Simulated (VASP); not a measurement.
# Sc6As (P6/mmm) in VASP: notebook

Sc6As is run at these levels: PBE; tasks: relaxation of cell and atoms, single point.

All numbers are computed with VASP 6.6.1; they aren't measurements. Logs are shortened: lines on timing, memory, paths and dates and some standing lists are left out, and cuts for length are marked.

## 1. The cell of the first run

The structure is hexagonal, space group P6/mmm (No. 191). Conventional cell: a = 5.981 Å, b = 5.981 Å, c = 4.868 Å, α = 90.00°, β = 90.00°, γ = 120.00°. Within 2.7 Å of Sc (site symmetry mm2) lie 4 Sc at 2.05 to 2.27 Å. Within 4.4 Å of As (site symmetry 6/mmm) lie 12 Sc at 3.33 Å.

The cell was generated, and may not be a known phase.

## 2. Relaxation of cell and atoms, PBE

The input, INCAR:

```
SYSTEM = Sc6As
PREC = Accurate ; ENCUT = 600
EDIFF = 1E-6 ; ISMEAR = 0
SIGMA = 0.2 ; LREAL = .False.
LASPH = .True. ; NELM = 80
ALGO = Fast ; ISIF = 3
LWAVE = .False. ; LCHARG = .False.
GGA = PE ; IBRION = 2
NSW = 36 ; EDIFFG = -0.08
```

The input, KPOINTS:

```
Automatic mesh
0
Gamma
  3 3 4
  0 0 0
```

The input, POSCAR:

```
Sc6As
1.0
    5.9813645800      0.0000000000      0.0000000000
   -2.9906822900      5.1800136700      0.0000000000
    0.0000000000      0.0000000000      4.8679236600
Sc As
6 1
Direct
    0.7807125700      0.2192874300      0.5000000000
    0.7807125700      0.5614251400      0.5000000000
    0.4385748600      0.2192874300      0.5000000000
    0.2192874300      0.7807125700      0.5000000000
    0.2192874300      0.4385748600      0.5000000000
    0.5614251400      0.7807125700      0.5000000000
    0.0000000000      0.0000000000      0.0000000000
```

Potentials or basis: VASP PAW PBE potentials, release 64 (Sc_sv, As).

The run is started by

```bash
$ cat potpaw_PBE.64/Sc_sv/POTCAR potpaw_PBE.64/As/POTCAR > POTCAR
$ mpirun -np 1 vasp_std > vasp.out
```

OUTCAR:

```text
SYSTEM = Sc6As
   PREC = Accurate
   ENCUT = 600
   EDIFF = 1E-6
   ISMEAR = 0
   LREAL = .False.
   LASPH = .True.
   NELM = 80
   ISIF = 3
   GGA = PE
   IBRION = 2
   NSW = 36
   EDIFFG = -0.08

 ion  position               nearest neighbor table
   1  0.781  0.219  0.500-   2 2.05   3 2.05   6 2.27   5 2.27   4 3.06   4 3.06
   2  0.781  0.561  0.500-   1 2.05   3 2.05   4 2.27   6 2.27   5 3.06   5 3.06
   3  0.439  0.219  0.500-   2 2.05   1 2.05   4 2.27   5 2.27   6 3.06   6 3.06
   4  0.219  0.781  0.500-   5 2.05   6 2.05   3 2.27   2 2.27   1 3.06   1 3.06
   5  0.219  0.439  0.500-   4 2.05   6 2.05   1 2.27   3 2.27   2 3.06   2 3.06
   6  0.561  0.781  0.500-   5 2.05   4 2.05   1 2.27   2 2.27   3 3.06   3 3.06
   7  0.000  0.000  0.000-

  LATTYP: Found a hexagonal cell.
 ALAT       =     5.9813645800
 C/A-ratio  =     0.8138483443

  Lattice vectors:

 A1 = (   5.9813645800,   0.0000000000,   0.0000000000)
 A2 = (  -2.9906822900,   5.1800136700,   0.0000000000)
 A3 = (   0.0000000000,   0.0000000000,   4.8679236600)

Analysis of symmetry for initial positions (statically):
=====================================================================
 Subroutine PRICEL returns:
 Original cell was already a primitive cell.

 Routine SETGRP: Setting up the symmetry group for a
 hexagonal supercell.

 Subroutine GETGRP returns: Found 24 space group operations
 (whereof 24 operations were pure point group operations)
 out of a pool of 24 trial point group operations.

The static configuration has the point symmetry D_6h.

Analysis of symmetry for dynamics (positions and initial velocities):
=====================================================================
 Subroutine PRICEL returns:
 Original cell was already a primitive cell.

 Routine SETGRP: Setting up the symmetry group for a
 hexagonal supercell.

 Subroutine GETGRP returns: Found 24 space group operations
 (whereof 24 operations were pure point group operations)
 out of a pool of 24 trial point group operations.

The dynamic configuration has the point symmetry D_6h.

 Subroutine INISYM returns: Found 24 space group operations
 (whereof 24 operations are pure point group operations),
 and found     1 'primitive' translations

----------------------------------------------------------------------------------------

                                     Primitive cell

  volume of cell :     150.8256

  direct lattice vectors                    reciprocal lattice vectors
     5.981364580  0.000000000  0.000000000     0.167185930  0.096524842  0.000000000
    -2.990682290  5.180013670  0.000000000     0.000000000  0.193049684  0.000000000
     0.000000000  0.000000000  4.867923660     0.000000000  0.000000000  0.205426393

  length of vectors
     5.981364580  5.981364575  4.867923660     0.193049683  0.193049684  0.205426393

  position of ions in fractional coordinates (direct lattice)
     0.780712570  0.219287430  0.500000000
     0.780712570  0.561425140  0.500000000
     0.438574860  0.219287430  0.500000000
     0.219287430  0.780712570  0.500000000
     0.219287430  0.438574860  0.500000000
     0.561425140  0.780712570  0.500000000
     0.000000000  0.000000000  0.000000000

  ion indices of the primitive-cell ions
   primitive index   ion index
                 1           1
                 2           2
                 3           3
                 4           4
                 5           5
                 6           6
                 7           7

----------------------------------------------------------------------------------------

 KPOINTS: Automatic mesh

Automatic generation of k-mesh.
 Grid dimensions read from file:
 generate k-points for:    3    3    4

 Generating k-lattice:

  Cartesian coordinates                     Fractional coordinates (reciprocal lattice)
     0.055728643  0.032174947  0.000000000     0.333333333 -0.000000000  0.000000000
     0.000000000  0.064349895  0.000000000     0.000000000  0.333333333  0.000000000
     0.000000000  0.000000000  0.051356598     0.000000000  0.000000000  0.250000000

  Length of vectors
     0.064349894  0.064349895  0.051356598

  Shift w.r.t. Gamma in fractional coordinates (k-lattice)
     0.000000000  0.000000000  0.000000000

 Subroutine IBZKPT returns following result:
 ===========================================

 Found      9 irreducible k-points:

 Following reciprocal coordinates:
            Coordinates               Weight
  0.000000  0.000000  0.000000      1.000000
  0.333333  0.000000  0.000000      6.000000
  0.333333  0.333333  0.000000      2.000000
  0.000000  0.000000  0.250000      2.000000
  0.333333  0.000000  0.250000     12.000000
  0.333333  0.333333  0.250000      4.000000
  0.000000  0.000000  0.500000      1.000000
  0.333333  0.000000  0.500000      6.000000
  0.333333  0.333333  0.500000      2.000000
   k-points           NKPTS =      9   k-points in BZ     NKDIM =      9   number of bands    NBANDS=     42
   number of dos      NEDOS =    301   number of ions     NIONS =      7
   total plane-waves  NPLWV =  92160
   dimension x,y,z NGX =    48 NGY =   48 NGZ =   40
   dimension x,y,z NGXF=    96 NGYF=   96 NGZF=   80
   ions per type =               6   1
   NGX,Y,Z   is equivalent  to a cutoff of  13.34, 13.34, 13.66 a.u.
   NGXF,Y,Z  is equivalent  to a cutoff of  26.68, 26.68, 27.32 a.u.
 SYSTEM =  Sc6As
   PREC   = accura    normal or accurate (medium, high low for compatibility)
   ISTART =      0    job   : 0-new  1-cont  2-samecut
   ICHARG =      2    charge: 1-file 2-atom 10-const
   ISPIN  =      1    spin polarized calculation?
   LNONCOLLINEAR =      F non collinear calculations
   LSORBIT =      F    spin-orbit coupling
   LASPH  =      T    aspherical Exc in radial PAW
   ENCUT  =  600.0 eV  44.10 Ry    6.64 a.u.  11.95 11.95  9.72*2*pi/ulx,y,z
   NELM   =     80;   NELMIN=  2; NELMDL= -5     # of ELM steps
   EDIFF  = 0.1E-05   stopping-criterion for ELM
   LREAL  =      F    real-space projection
   EDIFFG = -.8E-01   stopping-criterion for IOM
   NSW    =     36    number of steps for IOM
   IBRION =      2    ionic relax: 0-MD 1-quasi-New 2-CG
   NFREE  =      1    steps in history (QN), initial steepest desc. (CG)
   ISIF   =      3    stress and relaxation
   ISYM   =      2    0-nonsym 1-usesym 2-fastsym
   POTIM  = 0.5000    time-step for ionic-motion
   TEBEG  =    0.0;   TEEND  =   0.0 temperature during run
   PSTRESS=    0.0 pullay stress
   NELECT =      71.0000    total number of electrons
   NUPDOWN=      -1.0000    fix difference up-down
   EMIN   =  10.00;   EMAX   =-10.00  energy-range for DOS
   EFERMI =   0.00;   METHOD = LEGACY
   ISMEAR =     0;   SIGMA  =   0.20  broadening in eV -4-tet -1-fermi 0-gaus
   EFERMI_NEDOS =   21; number of points for ismear=-14 and -15
   IALGO  =     68    algorithm
   IMIX   =      4    mixing-type and parameters
     AMIX     =   0.40;   BMIX     =  1.00
     AMIX_MAG =   1.60;   BMIX_MAG =  1.00
  volume/ion in A,a.u.               =      21.55       145.40
  Fermi-wavevector in a.u.,A,eV,Ry     =   1.273511  2.406586 22.066334  1.621830
  Thomas-Fermi vector in A             =   2.406330
   LORBIT       =      0    0 simple, 1 ext, 2 COOP (PROOUT), +10 PAW based schemes
   GGA     = PE    functional components
   LHFCALC =     F    Hartree Fock is set to
   AEXX    =    0.0000 exact exchange contribution
   IVDW    =     0    specifies the selected vdW correction
   LEPSILON=     F    determine dielectric tensor
   LRPA    =     F    only Hartree local field effects (RPA)
 conjugate gradient relaxation of ions
 non-spin polarized calculation
 RMM-DIIS sequential band-by-band and
 Gauss-broadening in eV      SIGMA  =   0.20
  energy-cutoff  :      600.00
  volume of cell :      150.83
 maximum number of plane-waves:      5052
 NGX is ok and might be reduce to    48

--------------------------------------- Ionic step        1  -------------------------------------------

 number of electron      70.9999999 magnetization

 Free energy of the ion-electron system (eV)
  ---------------------------------------------------
  ext. energy  EPLUGINS =         0.00000000
  ---------------------------------------------------
  free energy    TOTEN  =       -21.47182148 eV

  energy without entropy =      -21.31366988  energy(sigma->0) =      -21.39274568

------------------------ aborting loop because EDIFF is reached ----------------------------------------

  FORCE on cell =-STRESS in cart. coord.  units (eV):
  Direction    XX          YY          ZZ          XY          YZ          ZX
  --------------------------------------------------------------------------------------
  -------------------------------------------------------------------------------------
  Total       43.6947915     43.6947914    -14.9513152      0.0000000     -0.0000000      0.0000000
  in kB      464.1574377    464.1574367   -158.8236018      0.0000000     -0.0000000      0.0000000
  external PRESSURE =     256.4970908 kB  Pullay stress =       0.0000000 kB
[... 26 lines left out ...]
  energy  without entropy=      -21.3136698805  energy(sigma->0) =      -21.39274568

--------------------------------------- Ionic step        2  -------------------------------------------

 number of electron      71.0000005 magnetization

------------------------ aborting loop EDIFF was not reached (unconverged)  ----------------------------

  FORCE on cell =-STRESS in cart. coord.  units (eV):
  Direction    XX          YY          ZZ          XY          YZ          ZX
  --------------------------------------------------------------------------------------
  -------------------------------------------------------------------------------------
  Total       -1.1129207     -1.1129207    -16.8408791      0.0000000      0.0000000      0.0000000
  in kB       -7.7854211     -7.7854211   -117.8101312      0.0000000      0.0000000      0.0000000
  external PRESSURE =     -44.4603245 kB  Pullay stress =       0.0000000 kB

 VOLUME and BASIS-vectors are now :
 -----------------------------------------------------------------------------
  energy-cutoff  :      600.00
  volume of cell :      229.03
      direct lattice vectors                 reciprocal lattice vectors
     7.782569391  0.000000000  0.000000000     0.128492269  0.074185046  0.000000000
    -3.891284696  6.739902789  0.000000000     0.000000000  0.148370092  0.000000000
     0.000000000 -0.000000000  4.366325067     0.000000000 -0.000000000  0.229025550
[... 881 lines left out ...]
     41       4.3016      0.00000
     42       4.4002      0.00000

[... ionic steps 4 to 11 ...]

--------------------------------------- Ionic step       12  -------------------------------------------

 number of electron      71.0000010 magnetization

------------------------ aborting loop because EDIFF is reached ----------------------------------------

  FORCE on cell =-STRESS in cart. coord.  units (eV):
  Direction    XX          YY          ZZ          XY          YZ          ZX
  --------------------------------------------------------------------------------------
  -------------------------------------------------------------------------------------
  Total        0.1677529      0.1677529     -0.2151842      0.0000000     -0.0000000      0.0000000
  in kB        1.6907798      1.6907797     -2.1688389      0.0000000     -0.0000000      0.0000000
  external PRESSURE =       0.4042402 kB  Pullay stress =       0.0000000 kB
[... 67 lines left out ...]
  energy  without entropy=      -40.2101958563  energy(sigma->0) =      -40.30715357

--------------------------------------- Ionic step       14  -------------------------------------------

 number of electron      70.9999990 magnetization

 Free energy of the ion-electron system (eV)
  ---------------------------------------------------
  ext. energy  EPLUGINS =         0.00000000
  ---------------------------------------------------
  free energy    TOTEN  =       -40.40769163 eV

  energy without entropy =      -40.21597936  energy(sigma->0) =      -40.31183549

 E-fermi :   4.3789     XC(G=0): -10.1201

 val. band max:        4.3297323180   @ k =   0.3333   0.3333   0.0000
 cond. band min:       4.4250512626   @ k =   0.3333   0.0000   0.2500
 fundamental gap:      0.0953189446
 Fermi energy:         4.3788683266

 k-point     1 :       0.0000    0.0000    0.0000
  band No.  band energies     occupation
      1     -45.0946      2.00000
      2     -45.0278      2.00000
      3     -45.0278      2.00000
      4     -44.9827      2.00000
      5     -44.9731      2.00000
      6     -44.9731      2.00000
[... 428 lines left out ...]
  FREE ENERGIE OF THE ION-ELECTRON SYSTEM (eV)
  ---------------------------------------------------
  free  energy   TOTEN  =       -40.4076916275 eV

  energy  without entropy=      -40.2159793580  energy(sigma->0) =      -40.31183549

 reached required accuracy - stopping structural energy minimisation
```

Run time: 51 min. Hardware: 1 thread of Intel Xeon Platinum 8259CL at 2.50GHz (Skylake/Cascade Lake), shared host; peak memory 0.34 GiB.

What came out:

* Free energy: -40.4077 eV
* Relaxed volume: 22.71 Å³/atom
* Relaxed cell: a = 7.894 Å, b = 7.894 Å, c = 2.947 Å, α = 90.00°, β = 90.00°, γ = 120.00°
* Space group after relaxing (to 0.1 Å): P6/mmm (No. 191)
* Energy gained by relaxing: 2705.1 meV/atom
* Ionic steps: 14
* Pressure after relaxing: 0.0 GPa
* Largest force after relaxing: 0.023 eV/Å
* Band gap on the k mesh: zero (an odd number of electrons rules out a gap without spin polarisation)

Forces in eV/Å, atoms in the order of the input:
```
Sc   0.020 -0.011  0.000
Sc   0.000  0.023  0.000
Sc  -0.020 -0.011  0.000
Sc  -0.020  0.011  0.000
Sc   0.000 -0.023  0.000
Sc   0.020  0.011  0.000
As   0.000  0.000  0.000
```

Step by step:
| step | energy change (eV) | largest force (eV/Å) | pressure (GPa) | volume (Å³) |
| --- | --- | --- | --- | --- |
| 1 | 0.0000 | 7.1368 | 25.65 | 150.83 |
| 2 | -12.5119 | 1.9927 | -4.45 | 229.03 |
| 3 | -12.8350 | 1.7923 | -1.77 | 209.78 |
| 4 | -15.3935 | 1.2509 | -3.99 | 204.13 |
| 5 | -16.3405 | 0.5102 | 0.12 | 165.70 |
| 6 | -17.8092 | 0.4617 | -5.45 | 191.76 |
| 7 | -18.0714 | 0.4529 | -2.77 | 174.36 |
| 8 | -18.4440 | 0.0544 | -5.24 | 184.95 |
| 9 | -18.4870 | 0.1320 | -5.07 | 183.59 |
| 10 | -18.8194 | 0.3598 | 1.41 | 155.13 |
| 11 | -18.8655 | 0.3076 | -0.63 | 161.62 |
| 12 | -18.9318 | 0.1086 | 0.04 | 158.96 |
| 13 | -18.9323 | 0.1021 | 0.07 | 158.90 |
| 14 | -18.9359 | 0.0227 | 0.04 | 159.00 |

Final structure:
```xyz
7
Lattice="7.8936 0.0000 0.0000 -3.9468 6.8361 0.0000 0.0000 0.0000 2.9465" Properties=species:S:1:pos:R:3 pbc="T T T"
Sc    5.4549    1.4080    1.4733
Sc    3.9468    4.0200    1.4733
Sc    2.4388    1.4080    1.4733
Sc   -1.5080    5.4281    1.4733
Sc    0.0000    2.8161    1.4733
Sc    1.5080    5.4281    1.4733
As   -3.9468    6.8361    0.0000
```

Caveat: the k points lie up to 0.53 Å⁻¹ apart in the final cell, too coarse for converged energies and pressures of a metal; a cell axis changed by over 15 % at a fixed basis, so the end point is rough.

## 3. Single point, PBE

This run uses another cell than the first one, of 23.88 Å³/atom.

The input, INCAR:

```
  PREC = Accurate
  ENCUT = 500
  EDIFF = 1E-6
  ISMEAR = 0
  SIGMA = 0.2
  LREAL = F
  LASPH = T
  NELM = 120
  ALGO = Normal
  ISIF = 2
  LWAVE = F
  LCHARG = F
  GGA = PE
  NBANDS = 44
  GGA_COMPAT = F
```

The input, KPOINTS:

```
regular mesh
0
Gamma
  4 4 2
```

The input, POSCAR:

```
Sc6As
1.0
    5.9604808426      0.0000000000      0.0000000000
   -2.9802404213      5.1619278285      0.0000000000
    0.0000000000      0.0000000000      5.4332422091
Sc As
6 1
Direct
    0.3333333333      0.6666666667      0.0000000000
    0.6666666667      0.3333333333      0.0000000000
    0.5000000000      0.0000000000      0.5000000000
    0.0000000000      0.5000000000      0.5000000000
    0.5000000000      0.5000000000      0.5000000000
    0.0000000000      0.0000000000      0.0000000000
    0.0000000000      0.0000000000      0.5000000000
```

Potentials or basis: VASP PAW PBE potentials, release 64 (Sc_sv, As).

The run is started by

```bash
$ cat potpaw_PBE.64/Sc_sv/POTCAR potpaw_PBE.64/As/POTCAR > POTCAR
$ mpirun -np 1 vasp_std > vasp.out
```

Wall time 78 s (1 thread of Intel Xeon (Emerald Rapids), shared host); peak memory 0.31 GiB.

Results (log left out):

```yaml
Free_energy: -43.2597 eV
Pressure: 0.0 GPa
Band_gap_on_the_k_mesh: zero (an odd number of electrons rules out a gap without spin polarisation)
```

Levels at points of the mesh, in eV from the Fermi level:
```
           k point  band 31  band 32  band 33  band 34  band 35  band 36  band 37  band 38  band 39  band 40
(0.00, 0.00, 0.00)    -0.94    -0.94    -0.47    -0.47    -0.40     0.00     0.17     0.17     0.87     0.87
(0.50, 0.00, 0.00)    -0.84    -0.68    -0.44    -0.22    -0.16    -0.04    -0.01     0.40     0.67     1.07
(0.00, 0.00, 0.50)    -1.40    -0.88    -0.88    -0.70    -0.70     0.24     0.24     0.45     0.64     0.64
(0.50, 0.00, 0.50)    -1.05    -0.95    -0.35    -0.20    -0.01     0.10     0.41     0.45     0.50     0.54
```

Caveat: the k points lie up to 0.58 Å⁻¹ apart, too coarse for converged energies and pressures of a metal.

The gap in the log of VASP goes by the Fermi energy; the results here count the filled bands.